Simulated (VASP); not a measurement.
Here is a VASP 6.6.1 calculation.

File POSCAR:

```
BP
1.0
    0.0000000000      2.2455654329      2.2455654329
    2.2455654329      0.0000000000      2.2455654329
    2.2455654329      2.2455654329      0.0000000000
B P
1 1
Direct
    0.0000000000      0.0000000000      0.0000000000
    0.2500000000      0.2500000000      0.2500000000
```

The input INCAR.step1:

```
SYSTEM = BP
ALGO = Normal ; EDIFF = 1E-5
ENCUT = 550 ; GGA = PE
GGA_COMPAT = .FALSE. ; ISMEAR = 0
LASPH = .TRUE. ; LCHARG = .FALSE.
LREAL = .FALSE. ; LWAVE = .TRUE.
NBANDS = 11 ; NELM = 120
PREC = Accurate ; SIGMA = 0.02
```

Contents of INCAR.step2:

```
SYSTEM = BP
ALGO = Normal ; EDIFF = 1E-6
ENCUT = 550 ; GGA_COMPAT = .FALSE.
ISIF = 2 ; ISMEAR = 0
ISTART = 1 ; LASPH = .TRUE.
LCHARG = .FALSE. ; LMIXTAU = .TRUE.
LREAL = .FALSE. ; LWAVE = .FALSE.
METAGGA = R2SCAN ; NBANDS = 11
NELM = 120 ; PREC = Accurate
SIGMA = 0.02
```

Contents of KPOINTS:

```
k-points
0
G
  10 10 10
  0 0 0
```

Potentials or basis: VASP PAW PBE potentials, release 64 (B, P).

Run with:

```bash
$ cat potpaw_PBE.64/B/POTCAR potpaw_PBE.64/P/POTCAR > POTCAR
$ cp INCAR.step1 INCAR
$ mpirun -np 1 vasp_std > vasp.out
$ cp INCAR.step2 INCAR
$ mpirun -np 1 vasp_std > vasp.out
```

Task: Estimate the band gap on the k mesh.

Result: 1.40 eV (least direct gap 3.69 eV).

Task: Predict the pressure.

Result: 4.9 GPa.

Caveat: the cell differs from its parent crystal (strained cell); the cell stands under pressure; the PAW data sets were made with another functional, which shifts forces and pressure a little. A k mesh can miss the band edges.

The r2SCAN single point behind this (2 atoms in its input) took 51 s of wall time on one MPI rank of Intel Xeon 8481C. The host was shared with other jobs, which can slow a run.
